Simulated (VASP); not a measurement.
Runs of VASP 6.6.1 on In. The structure is that of space group P6_3/mmc (No. 194), or close to it. The cells are those of the table. This isn't the form of In at room conditions, which is tetragonal.

| cell | k mesh | cutoff (eV) | gap on the mesh (eV) | pressure (GPa) |
| --- | --- | --- | --- | --- |
| a = 3.050, b = 3.050, c = 4.428 Å, angles 90.0, 90.0, 120.0°, 2 atoms | 15 × 15 × 10 | 500 | none | (a) |
| a = 2.999, b = 2.999, c = 4.633 Å, angles 90.0, 90.0, 120.0°, 2 atoms | 18 × 18 × 10 | 520 | none | 45.0 |
| a = 3.050, b = 3.050, c = 4.428 Å, angles 90.0, 90.0, 120.0°, 2 atoms | 6 × 6 × 4 | 500 | none | 49.1 |
| a = 2.999, b = 2.999, c = 4.633 Å, angles 90.0, 90.0, 120.0°, 2 atoms | 9 × 9 × 4 | 520 | none | 44.7 |

Alike in all rows: task single point; level PBE; potentials or basis VASP PAW PBE potentials, release 64 (In_d); no spin polarisation; smearing gaussian 0.1 eV.

Fill in the values left out.

(a) 48.8.

Caveats: some runs use coarse meshes; spin-orbit coupling is left out, which moves the levels of the heavy elements; the stress differs along the axes, from 46 to 55 GPa (at least some runs); the stress differs along the axes, from 42 to 50 GPa (at least some runs); the cell stands under pressure (at least some runs).

A k mesh can miss the band edges, and the runs leave out spin-orbit coupling on In.

A gap of «none» marks levels without a gap at the run's occupations.

Run times: 4 timed runs behind this (PBE single point; inputs of 2 atoms) took 7.2 s to 4.5 min of wall time each, on one MPI rank of Intel Xeon Platinum 8488C (Sapphire Rapids) or virtual AMD Turin. Launch command: `mpirun -np 1 vasp_std > vasp.out`. The hosts were shared with other jobs, which can slow a run.
